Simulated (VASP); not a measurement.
Crystal: InGaN2.

```
Ga In N
1.0
     1.57953    0.96830    5.52353
    -1.57953    0.96830    5.52353
     0.00000   -1.93660    5.52353
Ga In N
1 1 2
Direct
  0.99781 0.99781 0.00029
  0.50596 0.50596 0.48210
  0.36325 0.36325 0.38045
  0.88299 0.88299 0.88716
```

This cell differs from its parent crystal: uniaxial x strain -5.8%.

Base run:

- Program: VASP 6.6.1
- Functional: PBE
- Potentials or basis: VASP PAW PBE potentials, release 64 (Ga_d, In_d, N)
- Cutoff: 600 eV
- k mesh: 8 × 8 × 8
- Occupations: fermi-dirac, width 0.02 eV
- Spin: no spin polarisation

Its results: band gap on the k mesh 0.12 eV; pressure 15.3 GPa; largest force 0.092 eV/Å.

**Question.** The run is repeated on the same cell with these changes: functional from PBE to r2SCAN; cutoff from 600 eV to 660 eV. What comes out?

**Answer.** Band gap on the k mesh 0.45 eV; pressure 11.2 GPa; largest force 0.039 eV/Å.

Caveats: semilocal functionals underestimate gaps, and a narrow one can read as zero; spin-orbit coupling is left out, which moves the levels of the heavy elements; the stress differs along the axes, from 11 to 23 GPa (at least some runs); the stress differs along the axes, from 7 to 19 GPa (at least some runs); the PAW data sets were made with another functional, which shifts forces and pressure a little (at least some runs).

Wall time of the runs with 4 atoms in the input: PBE single point, 15 min; r2SCAN single point, 1.7 h. They ran on one MPI rank of virtual AMD Turin. Launch command: `mpirun -np 1 vasp_std > vasp.out`. The times give a sense of scale, and aren't a controlled comparison. The hosts were shared, so the times are rough.
